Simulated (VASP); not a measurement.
Wanted: the native input for a VASP 6.6.1 run.

| Property | Result |
| --- | --- |
| Task | single point |
| Functional | PBE |
| Dispersion | D3(BJ) |
| Potentials or basis | VASP PAW PBE potentials, release 64 (W_sv, S, C, H) |
| Cutoff | 520 eV |
| k mesh | 1 × 1 × 1 |
| Occupations | gaussian, width 0.03 eV |
| Spin | no spin polarisation |
| Dipole correction | yes |
| Further INCAR settings | LREAL = Auto; ALGO = Normal; EDIFF = 1e-06; NBANDS = 259; NELMDL = -8 |

The structure of H3W8C3S16 lies in POSCAR:

```
H3W8C3S16
1.0
   12.6120000000      0.0000000000      0.0000000000
   -6.3060000000     10.9223123925      0.0000000000
    0.0000000000      0.0000000000     18.6400000000
W S C H
16 32 6 6
Direct
    0.0009040900      0.0005052900      0.2181800500
    0.0008470800      0.2505195500      0.2182708400
    0.0008846600      0.5005123800      0.2181813400
    0.0008024200      0.7504497200      0.2182379000
    0.2508793500      0.0005376300      0.2183879900
    0.2509117700      0.2504978600      0.2181767500
    0.2508668100      0.5005243800      0.2181737100
    0.2508679400      0.7504687700      0.2183861200
    0.5009017800      0.0005376500      0.2183831400
    0.5009018100      0.2505556100      0.2182348200
    0.5008640900      0.5004552200      0.2178821500
    0.5008728300      0.7504728800      0.2182310900
    0.7508853500      0.0005505600      0.2181767100
    0.7508906300      0.2505118600      0.2181813700
    0.7509138000      0.5005097200      0.2178867100
    0.7509252800      0.7504802500      0.2178829800
    0.1674912000      0.0839144600      0.3027816900
    0.1676170500      0.0837809400      0.1337730700
    0.1676379600      0.3338785500      0.3026972600
    0.1674761500      0.3337936000      0.1337587100
    0.1674715500      0.5837044700      0.3027804900
    0.1675874000      0.5839611500      0.1337704900
    0.1673584000      0.8337443600      0.3028381200
    0.1676312600      0.8338829200      0.1339076400
    0.4176420000      0.0840342400      0.3028558900
    0.4174982300      0.0837594800      0.1338844300
    0.4176583400      0.3341280700      0.3026055700
    0.4174469600      0.3335705900      0.1335824100
    0.4176540900      0.5836223200      0.3025755000
    0.4174408700      0.5839563200      0.1336052400
    0.4176369400      0.8337682200      0.3028465400
    0.4174930300      0.8339046200      0.1338869900
    0.6676692200      0.0839236700      0.3027769300
    0.6674223300      0.0838062300      0.1337736500
    0.6677386300      0.3341479400      0.3025886000
    0.6674120400      0.3335975800      0.1336093800
    0.6675402900      0.5838067800      0.3018075100
    0.6675455000      0.5838039900      0.1332703800
    0.6677630500      0.8337273100      0.3025548900
    0.6674252500      0.8339431600      0.1336300600
    0.9175156100      0.0837552100      0.3027131500
    0.9175952200      0.0839106900      0.1337482000
    0.9174978500      0.3339061200      0.3027311400
    0.9175710000      0.3338318200      0.1337335500
    0.9172452200      0.5836291800      0.3026069900
    0.9178009100      0.5839678400      0.1335944500
    0.9172651400      0.8337316000      0.3026017900
    0.9178234500      0.8339510800      0.1335965300
    0.7326121800      0.7117898000      0.4687211500
    0.7953646900      0.6466199200      0.4686933800
    0.7302182800      0.5187083900      0.4687261700
    0.6022923800      0.4559467900      0.4686865100
    0.5395158700      0.5210776900      0.4687047500
    0.6047058500      0.6490044900      0.4686842100
    0.7834268300      0.8116303100      0.4679307200
    0.8952136600      0.6956433600      0.4679309800
    0.7791914400      0.4678437200      0.4679465300
    0.5515321000      0.3560966800      0.4679178400
    0.4396787700      0.4721318400      0.4679131800
    0.5556577800      0.6998048900      0.4679002200
```

The input as run:

INCAR

```
SYSTEM = H3W8C3S16
ALGO = Normal ; DIPOL = 0.5 0.5 0.268
EDIFF = 1E-6 ; ENCUT = 520
GGA = PE ; GGA_COMPAT = .False.
IDIPOL = 3 ; ISIF = 2
ISMEAR = 0 ; IVDW = 12
LASPH = .True. ; LCHARG = .False.
LDIPOL = .True. ; LREAL = Auto
LWAVE = .False. ; NBANDS = 259
NELM = 120 ; NELMDL = -8
PREC = Accurate ; SIGMA = 0.03
```

KPOINTS

```
k-points
0
Gamma
  1 1 1
  0 0 0
```

Potentials or basis: VASP PAW PBE potentials, release 64 (W_sv, S, C, H).

Command:

```bash
$ cat potpaw_PBE.64/W_sv/POTCAR potpaw_PBE.64/S/POTCAR potpaw_PBE.64/C/POTCAR potpaw_PBE.64/H/POTCAR > POTCAR
$ mpirun -np 1 vasp_gam > vasp.out
```

Results of the run:

- Largest force: 0.033 eV/Å
- Band gap on the k mesh: 2.41 eV
- Dispersion energy per atom: -0.266 eV

Caveat: the k points lie up to 0.58 Å⁻¹ apart; spin-orbit coupling is left out, which moves the levels of the heavy elements.

Run time: 57 min on 1 thread of Intel Xeon 8259CL (shared host), peak memory 2.1 GiB.
